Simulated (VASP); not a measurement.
Input of a VASP 6.6.1 run:

Contents of INCAR:

```
PREC = Accurate
ENCUT = 600
EDIFF = 1E-6
ISMEAR = 0
SIGMA = 0.1
LREAL = F
LASPH = T
NELM = 120
ALGO = Normal
ISIF = 2
LWAVE = F
LCHARG = T
GGA = PE
LELF = T
LVHAR = T
NBANDS = 31
GGA_COMPAT = F
```

File KPOINTS:

```
regular mesh
0
Gamma
  10 10 10
```

Contents of POSCAR:

```
Be3ZnTe4
1.0
   -2.7464778832      2.7464778832      5.4586629236
    2.7464778832     -2.7464778832      5.4586629236
    2.7464778832      2.7464778832     -5.4586629236
Be Zn Te
3 1 4
Direct
    0.7500000000      0.2500000000      0.5000000000
    0.2500000000      0.7500000000      0.5000000000
    0.0000000000      0.0000000000      0.0000000000
    0.5000000000      0.5000000000      0.0000000000
    0.5000000000      0.0000000000      0.5000000000
    0.0000000000      0.5000000000      0.5000000000
    0.2341426585      0.2341426585      0.0000000000
    0.7658573415      0.7658573415      0.0000000000
```

Potentials or basis: VASP PAW PBE potentials, release 64 (Be, Zn, Te).

Run with:

```console
$ cat potpaw_PBE.64/Be/POTCAR potpaw_PBE.64/Zn/POTCAR potpaw_PBE.64/Te/POTCAR > POTCAR
$ mpirun -np 1 vasp_std > vasp.out
```

Task: Predict the band gap on the k mesh.

Result: Zero (bands 21 and 22 overlap by 1.71 eV).

Task: Predict the pressure.

Result: 0.1 GPa.

Caveat: spin-orbit coupling is left out, which moves the levels of the heavy elements.

The PBE single point behind this (8 atoms in its input) took 24 min (wall time) on one MPI rank of Intel Xeon 8259CL. The host was shared with other jobs.
